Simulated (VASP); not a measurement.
A run of VASP 6.6.1:

Contents of INCAR:

```
SYSTEM = Ti
ALGO     = Normal         ! electronic algorithm
EDIFF    = 1E-6           ! SCF threshold, eV
ENCUT    = 500            ! plane-wave cutoff, eV
GGA      = PE             ! functional
GGA_COMPAT= .FALSE.      
ISIF     = 2              ! what is computed and relaxed
ISMEAR   = 1              ! smearing method
LASPH    = .TRUE.         ! aspherical terms in the spheres
LCHARG   = .FALSE.        ! write CHGCAR
LREAL    = .FALSE.        ! projectors in reciprocal space
LWAVE    = .FALSE.        ! write WAVECAR
NBANDS   = 19             ! bands
NELM     = 120            ! most SCF steps
PREC     = Accurate       ! precision mode
SIGMA    = 0.1            ! smearing width, eV
```

KPOINTS

```
k-points
0
G
  15 15 8
  0 0 0
```

POSCAR

```
Ti
1.0
    2.9393574894      0.0000000289      0.0000000000
   -1.4696787697      2.5455582421      0.0000000000
    0.0000000000      0.0000000000      4.6485209328
Ti
2
Direct
    0.3333333333      0.6666666667      0.2500000000
    0.6666666667      0.3333333333      0.7500000000
```

Potentials or basis: VASP PAW PBE potentials, release 64 (Ti_sv).

Run with:

```bash
$ cat potpaw_PBE.64/Ti_sv/POTCAR > POTCAR
$ mpirun -np 1 vasp_std > vasp.out
```

Hardware: 1 thread of Intel Xeon 8481C (shared host).

Q: Estimate the wall time of this run.

A: Wall time 55 s on 1 thread of Intel Xeon 8481C, with other jobs on the host, peak memory 0.2 GiB. Counts: scf iterations 13, k points 135.
